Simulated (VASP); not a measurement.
# H4CO in VASP: a series of runs

The runs below take H4CO through single point, relaxation of the atoms, with r2SCAN+D3(BJ).

Everything below comes from runs of VASP 6.6.1. Logs are shortened: lines on timing, memory, paths and dates and some standing lists are left out, and cuts for length are marked.

## (1) The cell of the first run

The cell holds a disordered packing, 36 atoms: a = 8.055 Å, b = 8.055 Å, c = 8.055 Å, α = 90.00°, β = 90.00°, γ = 90.00°.

## (2) Single point, r2SCAN+D3(BJ)

POSCAR reads:

```
H4CO
1.0
    8.0548320000      0.0000000000      0.0000000000
    0.0000000000      8.0548320000      0.0000000000
    0.0000000000      0.0000000000      8.0548320000
C O H
6 6 24
Direct
    0.3332409664      0.2387883447      0.6068407137
    0.4831261533      0.6219993167      0.2750895363
    0.9236070970      0.2319104855      0.8547788458
    0.4661301440      0.1104678533      0.0301309822
    0.8678144994      0.1428211042      0.3533282879
    0.0904798511      0.6780898720      0.4958514343
    0.4331064881      0.2560823118      0.4570424312
    0.3413479015      0.5330589142      0.3135260922
    0.7800162685      0.2272548950      0.7673654770
    0.5693476909      0.0176664144     -0.0616648491
    0.7252541083      0.0593060166      0.3391752925
    0.0566740560      0.6333341279      0.3262265433
    0.1962052095      0.2610606900      0.5753689214
    0.4661673887      0.1433425303      0.4405926778
    0.3380455359      0.1080966059      0.6606220962
    0.3994372570      0.3230234970      0.6942913272
    0.4419831475      0.7505805211      0.2412340816
    0.3649610569      0.4581101133      0.4037948898
    0.6007698236      0.6210557837      0.3521737015
    0.5083904916      0.5743384840      0.1470173431
    0.9329927676      0.1176312554      0.9261893979
    0.7965280964      0.3237932213      0.7024230921
    1.0481658711      0.2417058481      0.8065345125
    0.9199322841      0.3254319891      0.9549919849
    0.4122618572      0.0295226517      0.1333236994
    0.6688780101      0.0791077952     -0.0907529791
    0.5289123349      0.1889176584      0.1153096675
    0.3737756418      0.1922200240     -0.0298206095
    0.8442137589      0.2744315462      0.3369778538
    0.7321319675     -0.0652155129      0.2970763388
    0.9064869385      0.1365639904      0.4870244345
    0.9617084503      0.1278487248      0.2691179655
   -0.0104161080      0.6892757043      0.5669640285
    0.1630698195      0.5856981251      0.2973370518
    0.1704939346      0.5968218828      0.5559147602
    0.1583769842      0.7883839166      0.4997373005
```

INCAR.step1 reads:

```
PREC = Accurate
ENCUT = 520
ISMEAR = -1
SIGMA = 0.05
LREAL = Auto
LASPH = T
NELM = 100
NBANDS = 66
GGA = PE
ALGO = Normal
EDIFF = 1E-4
LWAVE = T
LCHARG = F
```

INCAR.step2 reads:

```
PREC = Accurate
ENCUT = 520
EDIFF = 1E-6
ISMEAR = -1
SIGMA = 0.05
LREAL = Auto
LASPH = T
NELM = 100
ALGO = Normal
ISIF = 2
LWAVE = F
LCHARG = T
METAGGA = R2SCAN
LMIXTAU = T
IVDW = 12
VDW_S6 = 1.0
VDW_S8 = 0.78981345
VDW_A1 = 0.49484001
VDW_A2 = 5.73083694
LELF = T
LVHAR = T
NBANDS = 66
ISTART = 1
```

KPOINTS reads:

```
Automatic mesh
0
Gamma
  1 1 1
```

Potentials or basis: VASP PAW PBE potentials, release 64 (C, O, H).

On the command line:

```
> cat potpaw_PBE.64/C/POTCAR potpaw_PBE.64/O/POTCAR potpaw_PBE.64/H/POTCAR > POTCAR
> cp INCAR.step1 INCAR
> mpirun -np 1 vasp_gam > vasp.out
> cp INCAR.step2 INCAR
> mpirun -np 1 vasp_gam > vasp.out
```

OUTCAR:

```text
PREC = Accurate
   ENCUT = 520
   EDIFF = 1E-6
   ISMEAR = -1
   LREAL = Auto
   LASPH = T
   NELM = 100
   ISIF = 2
   METAGGA = R2SCAN
   IVDW = 12
   ISTART = 1
 IVDW          = 12

 ion  position               nearest neighbor table
   1  0.333  0.239  0.607-  16 1.11  15 1.14  13 1.15   7 1.46
   2  0.483  0.622  0.275-  20 1.12  17 1.12  19 1.13   8 1.38
   3  0.924  0.232  0.855-  23 1.08  21 1.09  24 1.10   9 1.35
   4  0.466  0.110  0.030-  27 1.06  28 1.10  25 1.14  10 1.34
   5  0.868  0.143  0.353-  32 1.02  29 1.09  31 1.12  11 1.34
   6  0.090  0.678  0.496-  33 1.00  35 1.04  36 1.04  12 1.44
   7  0.433  0.256  0.457-  14 0.96   1 1.46
   8  0.341  0.533  0.314-  18 0.96   2 1.38
   9  0.780  0.227  0.767-  22 0.95   3 1.35
  10  0.569  0.018  0.938-  26 0.97   4 1.34
  11  0.725  0.059  0.339-  30 1.06   5 1.34
  12  0.057  0.633  0.326-  34 0.97   6 1.44
  13  0.196  0.261  0.575-   1 1.15
  14  0.466  0.143  0.441-   7 0.96
  15  0.338  0.108  0.661-   1 1.14
  16  0.399  0.323  0.694-   1 1.11
  17  0.442  0.751  0.241-   2 1.12
  18  0.365  0.458  0.404-   8 0.96
[... 16 lines left out ...]
  35  0.170  0.597  0.556-   6 1.04
  36  0.158  0.788  0.500-   6 1.04

  LATTYP: Found a simple cubic cell.
 ALAT       =     8.0548320000

  Lattice vectors:

 A1 = (   8.0548320000,   0.0000000000,   0.0000000000)
 A2 = (   0.0000000000,   8.0548320000,   0.0000000000)
 A3 = (   0.0000000000,   0.0000000000,   8.0548320000)

Analysis of symmetry for initial positions (statically):
=====================================================================
 Subroutine PRICEL returns:
 Original cell was already a primitive cell.

 Routine SETGRP: Setting up the symmetry group for a
 simple cubic supercell.

 Subroutine GETGRP returns: Found  1 space group operations
 (whereof  1 operations were pure point group operations)
 out of a pool of 48 trial point group operations.

The static configuration has the point symmetry C_1 .

Analysis of symmetry for dynamics (positions and initial velocities):
=====================================================================
 Subroutine PRICEL returns:
 Original cell was already a primitive cell.

 Routine SETGRP: Setting up the symmetry group for a
 simple cubic supercell.

 Subroutine GETGRP returns: Found  1 space group operations
 (whereof  1 operations were pure point group operations)
 out of a pool of 48 trial point group operations.

The dynamic configuration has the point symmetry C_1 .

 Subroutine INISYM returns: Found  1 space group operations
 (whereof  1 operations are pure point group operations),
 and found     1 'primitive' translations

----------------------------------------------------------------------------------------

                                     Primitive cell

  volume of cell :     522.6001

  direct lattice vectors                    reciprocal lattice vectors
     8.054832000  0.000000000  0.000000000     0.124149082  0.000000000  0.000000000
     0.000000000  8.054832000  0.000000000     0.000000000  0.124149082  0.000000000
     0.000000000  0.000000000  8.054832000     0.000000000  0.000000000  0.124149082

  length of vectors
     8.054832000  8.054832000  8.054832000     0.124149082  0.124149082  0.124149082

  position of ions in fractional coordinates (direct lattice)
     0.333240966  0.238788345  0.606840714
     0.483126153  0.621999317  0.275089536
     0.923607097  0.231910486  0.854778846
     0.466130144  0.110467853  0.030130982
     0.867814499  0.142821104  0.353328288
     0.090479851  0.678089872  0.495851434
[... 28 lines left out ...]
     0.170493935  0.596821883  0.555914760
     0.158376984  0.788383917  0.499737301

  ion indices of the primitive-cell ions
   primitive index   ion index
                 1           1
                 2           2
                 3           3
                 4           4
                 5           5
                 6           6
[... 28 lines left out ...]
                35          35
                36          36

----------------------------------------------------------------------------------------

 KPOINTS: Automatic mesh

Automatic generation of k-mesh.
 Grid dimensions read from file:
 generate k-points for:    1    1    1

 Generating k-lattice:

  Cartesian coordinates                     Fractional coordinates (reciprocal lattice)
     0.124149082  0.000000000  0.000000000     1.000000000  0.000000000  0.000000000
     0.000000000  0.124149082  0.000000000     0.000000000  1.000000000  0.000000000
     0.000000000  0.000000000  0.124149082     0.000000000  0.000000000  1.000000000

  Length of vectors
     0.124149082  0.124149082  0.124149082

  Shift w.r.t. Gamma in fractional coordinates (k-lattice)
     0.000000000  0.000000000  0.000000000

 Subroutine IBZKPT returns following result:
 ===========================================

 Found      1 irreducible k-points:

 Following reciprocal coordinates:
            Coordinates               Weight
  0.000000  0.000000  0.000000      1.000000
   k-points           NKPTS =      1   k-points in BZ     NKDIM =      1   number of bands    NBANDS=     66
   number of dos      NEDOS =    301   number of ions     NIONS =     36
   total plane-waves  NPLWV = 216000
   dimension x,y,z NGX =    60 NGY =   60 NGZ =   60
   dimension x,y,z NGXF=   120 NGYF=  120 NGZF=  120
   ions per type =               6   6  24
   NGX,Y,Z   is equivalent  to a cutoff of  12.38, 12.38, 12.38 a.u.
   NGXF,Y,Z  is equivalent  to a cutoff of  24.77, 24.77, 24.77 a.u.
 SYSTEM =  unknown system
   PREC   = accura    normal or accurate (medium, high low for compatibility)
   ISTART =      1    job   : 0-new  1-cont  2-samecut
   ICHARG =      0    charge: 1-file 2-atom 10-const
   ISPIN  =      1    spin polarized calculation?
   LNONCOLLINEAR =      F non collinear calculations
   LSORBIT =      F    spin-orbit coupling
   LASPH  =      T    aspherical Exc in radial PAW
   ENCUT  =  520.0 eV  38.22 Ry    6.18 a.u.  14.98 14.98 14.98*2*pi/ulx,y,z
   NELM   =    100;   NELMIN=  2; NELMDL=  0     # of ELM steps
   EDIFF  = 0.1E-05   stopping-criterion for ELM
   LREAL  =      T    real-space projection
   EDIFFG = 0.1E-04   stopping-criterion for IOM
   NSW    =      0    number of steps for IOM
   IBRION =     -1    ionic relax: 0-MD 1-quasi-New 2-CG
   NFREE  =      0    steps in history (QN), initial steepest desc. (CG)
   ISIF   =      2    stress and relaxation
   ISYM   =      2    0-nonsym 1-usesym 2-fastsym
   POTIM  = 0.5000    time-step for ionic-motion
   TEBEG  =    0.0;   TEEND  =   0.0 temperature during run
   PSTRESS=    0.0 pullay stress
   NELECT =      84.0000    total number of electrons
   NUPDOWN=      -1.0000    fix difference up-down
   EMIN   =  10.00;   EMAX   =-10.00  energy-range for DOS
   EFERMI =   0.00;   METHOD = LEGACY
   ISMEAR =    -1;   SIGMA  =   0.05  broadening in eV -4-tet -1-fermi 0-gaus
   EFERMI_NEDOS =   21; number of points for ismear=-14 and -15
   IALGO  =     38    algorithm
   IMIX   =      4    mixing-type and parameters
     AMIX     =   0.40;   BMIX     =  1.00
     AMIX_MAG =   1.60;   BMIX_MAG =  1.00
  volume/ion in A,a.u.               =      14.52        97.96
  Fermi-wavevector in a.u.,A,eV,Ry     =   0.890112  1.682068 10.779893  0.792300
  Thomas-Fermi vector in A             =   2.011761
   LORBIT       =      0    0 simple, 1 ext, 2 COOP (PROOUT), +10 PAW based schemes
   METAGGA = R2SCAN    functional components
   LHFCALC =     F    Hartree Fock is set to
   AEXX    =    0.0000 exact exchange contribution
   IVDW    =    12    specifies the selected vdW correction
   LEPSILON=     F    determine dielectric tensor
   LRPA    =     F    only Hartree local field effects (RPA)
 non-spin polarized calculation
  energy-cutoff  :      520.00
  volume of cell :      522.60
 maximum number of plane-waves:      6999
 NGX is ok and might be reduce to    60

 number of electron      83.9999980 magnetization

 Free energy of the ion-electron system (eV)
  ---------------------------------------------------
  ext. energy  EPLUGINS =         0.00000000
  ---------------------------------------------------
  free energy    TOTEN  =      -190.92624712 eV

  energy without entropy =     -190.92624712  energy(sigma->0) =     -190.92624712

 E-fermi :  -2.4592     XC(G=0):  -5.2704

 val. band max:       -3.6648446972   @ k =   0.0000   0.0000   0.0000
 cond. band min:       1.0960919518   @ k =   0.0000   0.0000   0.0000
 fundamental gap:      4.7609366490
 Fermi energy:        -2.4591639074

 k-point     1 :       0.0000    0.0000    0.0000
  band No.  band energies     occupation
      1     -26.3017      2.00000
      2     -25.5055      2.00000
      3     -25.0172      2.00000
      4     -24.9145      2.00000
      5     -24.8785      2.00000
      6     -23.6301      2.00000
[... 46 lines left out ...]
     53       4.1513      0.00000
     54       4.5216      0.00000
 [bands above 54 left out]

------------------------ aborting loop because EDIFF is reached ----------------------------------------

 Edisp (eV)   -0.46255

 E8    (eV) :    -0.0713

  FORCE on cell =-STRESS in cart. coord.  units (eV):
  Direction    XX          YY          ZZ          XY          YZ          ZX
  --------------------------------------------------------------------------------------
  -------------------------------------------------------------------------------------
  Total      12.39728     3.19167     4.41774    -2.21709     0.66435    -5.43010
  in kB      38.00733     9.78497    13.54383    -6.79711     2.03675   -16.64749
  external pressure =       20.45 kB  Pullay stress =        0.00 kB

 VOLUME and BASIS-vectors are now :
 -----------------------------------------------------------------------------
  energy-cutoff  :      520.00
  volume of cell :      522.60
      direct lattice vectors                 reciprocal lattice vectors
     8.054832000  0.000000000  0.000000000     0.124149082  0.000000000  0.000000000
     0.000000000  8.054832000  0.000000000     0.000000000  0.124149082  0.000000000
     0.000000000  0.000000000  8.054832000     0.000000000  0.000000000  0.124149082

 POSITION                                       TOTAL-FORCE (eV/Angst)
 -----------------------------------------------------------------------------------
      2.68420      1.92340      4.88800        -0.282726     -0.467591      0.306177
      3.89150      5.01010      2.21580         1.003025      1.371622     -3.288949
      7.43950      1.86800      6.88510         1.955597     -0.823877      4.605814
      3.75460      0.88980      0.24270        -1.848675      0.393051      3.329978
      6.99010      1.15040      2.84600         0.605829      2.452192      3.457095
      0.72880      5.46190      3.99400         1.396830     -0.148584     -2.980367
[... 28 lines left out ...]
      1.37330      4.80730      4.47780         1.119869     -1.888128      0.813895
      1.27570      6.35030      4.02530         0.744661      2.057576     -0.006060
 -----------------------------------------------------------------------------------
    total drift:                               -0.001318     -0.005182      0.009407

  FREE ENERGIE OF THE ION-ELECTRON SYSTEM (eV)
  ---------------------------------------------------
  free  energy   TOTEN  =      -191.3887965972 eV

  energy  without entropy=     -191.3887965972  energy(sigma->0) =     -191.38879660
```

Run time: 3.5 min. Hardware: 1 thread of Intel Xeon Platinum 8488C (Sapphire Rapids), shared host; peak memory 0.53 GiB.

What came out:

- Free energy: -191.3888 eV
- Pressure: 2.0 GPa
- Largest force: 6.283 eV/Å
- Band gap on the k mesh: 4.76 eV
- Dispersion energy per atom: -0.013 eV

Forces on the atoms (eV/Å):
```
C   -0.283 -0.468  0.306
C    1.003  1.372 -3.289
C    1.956 -0.824  4.606
C   -1.849  0.393  3.330
C    0.606  2.452  3.457
C    1.397 -0.149 -2.980
O   -0.729 -0.787  0.927
O    0.109 -0.755  1.621
O   -0.514  0.120 -1.663
O    1.628 -1.497 -1.816
O   -3.229 -4.982 -2.054
O   -1.352  0.307  1.199
H    1.491  0.317  0.599
H    0.875 -0.203 -0.934
H    0.191  1.199 -0.560
H   -1.274 -0.260  0.048
H    0.497 -0.315  0.847
H    0.053 -0.595 -0.309
H   -1.434 -0.327 -0.204
H    1.052  0.295  0.614
H   -0.063 -0.457  0.117
H   -1.130  0.831 -1.272
H    0.064  0.222 -1.537
H   -0.074  0.246 -0.166
H   -0.506  0.389 -1.412
H   -0.626 -0.042 -0.202
H    1.036  1.292  0.444
H   -0.109 -0.632 -0.329
H   -0.574  0.562 -0.036
H    0.383  3.398  1.109
H    0.674 -0.190 -0.758
H    2.121 -1.338 -1.736
H   -3.601  0.388  1.829
H    0.345 -0.134 -0.605
H    1.120 -1.888  0.814
H    0.745  2.058 -0.006
```

Levels at points of the mesh, in eV from the valence-band top:
| k point | band 38 | band 39 | band 40 | band 41 | band 42 | band 43 | band 44 | band 45 | band 46 | band 47 |
| --- | --- | --- | --- | --- | --- | --- | --- | --- | --- | --- |
| (0.00, 0.00, 0.00) | -1.22 | -0.59 | -0.57 | -0.48 | 0.00 | 4.76 | 5.84 | 6.08 | 6.19 | 6.61 |

Caveat: the k points lie up to 0.78 Å⁻¹ apart; the atoms stand as in a frame of molecular dynamics; the PAW data sets were made with another functional, which shifts forces and pressure a little.

[end of part 1 of 2]
